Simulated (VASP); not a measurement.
**H: single point with PBE**

H:

```
H
1.0
     9.00000    0.00000    0.00000
     0.00000    9.00000    0.00000
     0.00000    0.00000    9.00000
H
27
Direct
  0.99964 0.99920 0.99716
  0.99741 0.00122 0.33126
  0.99869 0.99859 0.66573
  0.99983 0.33222 0.99753
  0.99961 0.33525 0.33315
  0.99784 0.33849 0.66533
  0.00046 0.66592 0.00147
  0.00075 0.66466 0.33573
  0.00120 0.66439 0.66499
  0.33133 0.00239 0.00052
  0.33381 0.00202 0.33625
  0.33349 0.00064 0.66626
  0.33295 0.33312 0.99930
  0.33428 0.33540 0.33085
  0.33445 0.33248 0.66606
  0.33029 0.66222 0.99970
  0.33218 0.66551 0.33286
  0.33109 0.66731 0.66937
  0.66875 0.00065 0.99987
  0.66662 0.99949 0.33264
  0.66559 0.99852 0.67418
  0.66807 0.33441 0.00046
  0.66517 0.33328 0.33111
  0.66624 0.33111 0.66551
  0.66629 0.66799 0.99928
  0.66468 0.66225 0.33276
  0.66828 0.66675 0.66605
```

* Program: VASP 6.6.1
* Task: single point
* Functional: PBE
* Potentials or basis: VASP PAW PBE potentials, release 64 (H)
* Cutoff: 500 eV
* k mesh: 1 × 1 × 1
* Occupations: gaussian, width 0.05 eV
* Spin: collinear spin
* Starting moments: [-0.9, 0.9, 0.9, 0.9, 0.9, -0.9, 0.9, -0.9, 0.9, 0.9, 0.9, -0.9, 0.9, -0.9, 0.9, -0.9, 0.9, 0.9, 0.9, -0.9, 0.9, -0.9, 0.9, 0.9, 0.9, 0.9, -0.9] μB

```json
{"Pressure": "-0.4 GPa", "Largest force": "0.179 eV/Å", "Net moment": "9.00 μB per cell", "Site moments": "H -0.37, +0.38 (each value once) μB", "Valence electrons inside the program's atomic spheres": "H 0.37, 0.38 (each value once)"}
```

Forces in eV/Å, atoms in the order of the input:
```
H   -0.001  0.001 -0.002
H   -0.097 -0.093 -0.093
H    0.096  0.088  0.095
H   -0.100 -0.094 -0.096
H    0.094  0.104  0.096
H   -0.006  0.016  0.001
H    0.102  0.093  0.093
H    0.006 -0.008  0.005
H   -0.102 -0.107 -0.101
H   -0.093 -0.093 -0.094
H    0.095  0.093  0.100
H    0.004  0.000 -0.004
H    0.095  0.108  0.100
H    0.006  0.004 -0.005
H   -0.094 -0.096 -0.095
H   -0.008 -0.012 -0.004
H   -0.101 -0.098 -0.094
H    0.096  0.095  0.098
H    0.095  0.098  0.108
H    0.003  0.005 -0.011
H   -0.099 -0.100 -0.097
H    0.004 -0.001  0.005
H   -0.099 -0.102 -0.100
H    0.101  0.096  0.092
H   -0.093 -0.097 -0.097
H    0.096  0.097  0.097
H    0.004  0.005  0.002
```

Levels at points of the mesh, in eV from the Fermi level:
Spin up:
```tsv
k point	band 14	band 15	band 16	band 17	band 18	band 19	band 20	band 21	band 22	band 23
(0.00, 0.00, 0.00)	-0.61	-0.61	-0.60	-0.60	-0.26	4.42	4.46	4.50	4.52	4.54
```
Spin down:
| k point | band 6 | band 7 | band 8 | band 9 | band 10 | band 11 | band 12 | band 13 |
| --- | --- | --- | --- | --- | --- | --- | --- | --- |
| (0.00, 0.00, 0.00) | -1.15 | -1.15 | -1.02 | -1.01 | 3.92 | 4.32 | 4.33 | 4.35 |

It took 21 min on 1 thread of Intel Xeon 8481C, on a shared host, peak memory 0.95 GiB.

Caveat: the k points lie up to 0.70 Å⁻¹ apart; the nearest neighbours stand farther apart than a usual bond.
